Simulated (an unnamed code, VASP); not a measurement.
# Two plane-wave programs on NiB3Au

```
Ni B Au
1.0
     3.55923    0.00000    0.00000
     0.00000    3.55923    0.00000
     0.00000    0.00000    3.55923
Ni B Au
1 3 1
Direct
  0.00000 0.00000 0.00000
  0.00000 0.50000 0.50000
  0.50000 0.00000 0.50000
  0.50000 0.50000 0.00000
  0.50000 0.50000 0.50000
```

Alike in both runs: task relaxation of cell and atoms; functional r2SCAN; k mesh 6 × 6 × 6; occupations gaussian, width 0.1 eV; no spin polarisation.

|  | VASP | unnamed code |
| --- | --- | --- |
| version | VASP 6.6.1 | unnamed code |
| potentials or method | VASP PAW PBE potentials, release 64 (Ni, B, Au), cutoff 660 eV | scalar-relativistic, plane waves, PAW |
| valence electrons in the cell | 30 | 46 |

The unnamed code gave:

* gap on the k mesh at the Fermi level, each at its own relaxed structure (eV): none
* relaxed volume (Å³/atom): 13.86
* relaxed length of the cell vector where the two differ most in proportion (Å): 4.107

**Question.** What did VASP give for the same quantities?

**Answer.** gap on the k mesh at the Fermi level, each at its own relaxed structure (eV): none; relaxed volume (Å³/atom): 13.86; relaxed length of the cell vector where the two differ most in proportion (Å): 4.108.

VASP's potentials were made for PBE, not for r2SCAN. A gap of «none» marks a metal or a gap that the smearing closes. VASP's potentials hold 30 valence electrons a cell and the unnamed code's 46, so a difference there can come from the potentials and not from the codes.

Spin-orbit coupling is off throughout. Noted on VASP's run: the volume moved by over 15 %.

How long it took:

|  | VASP | unnamed code |
| --- | --- | --- |
| wall time | not given | 63 s |
| run on | 1 core | 1 thread |
| processor | AMD EPYC 7R13 | Arm Neoverse N1 |
| launch command | `mpirun -np 1 vasp_std > vasp.out` | `dft run input.yaml --threads 1 --pin off --max-ram 2560MiB --backend cpu --events-out ev --progress --plain --runs-dir out` |

Each run was timed once on a host shared with other jobs, which can slow it. The unnamed code's time covers its whole relaxation, of 6 steps. The unnamed code was a development build.
